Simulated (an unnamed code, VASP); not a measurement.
**W2AuN3: VASP beside the unnamed code**

```
W Au N
1.0
     5.74392    0.00000    0.00000
     0.00000    2.35160    2.71075
     0.00000   -2.35160    2.71075
W Au N
2 1 3
Direct
  0.78463 0.20794 0.20794
  0.21537 0.20794 0.20794
  0.50000 0.61438 0.61438
  0.00000 0.70382 0.17907
  0.00000 0.17907 0.70382
  0.50000 0.99514 0.99514
```

Alike in both runs: functional PBE; k mesh 2 × 3 × 3; occupations gaussian, width 0.15 eV; no spin polarisation.

The unnamed code relaxed the structure, and its values are those at the end. VASP's run is a single point on that final structure, the one shown.

```csv
,VASP,unnamed code
version,VASP 6.6.1,unnamed code
potentials or method,"VASP PAW PBE potentials, release 64 (W_sv, Au_sv_GW, N)","scalar-relativistic, plane waves, PAW"
plane-wave cutoff (eV),700,420
valence electrons in the cell,62,62
```

The unnamed code gave:

* gap on the k mesh at the Fermi level (eV): none
* pressure (GPa): -0.4
* rms of the force components (eV/Å): 0.009

What did VASP give for the same quantities?

gap on the k mesh at the Fermi level (eV): none; pressure (GPa): 0.3; rms of the force components (eV/Å): 0.037.

A gap of «none» marks a metal or a gap that the smearing closes.

The k mesh is coarse, so the values compare programs but aren't converged. Spin-orbit coupling is off throughout.

Run times:

- unnamed code: 66 s of wall time on 1 thread of an Arm Neoverse V1, started by `dft run input.yaml --threads 1 --pin off --max-ram 2560MiB --backend cpu --events-out ev --progress --plain --runs-dir out`.

Each time is that of a single run on a host shared with other jobs, which can slow it. The unnamed code's time covers its whole relaxation, of 17 steps. The unnamed code was a development build.
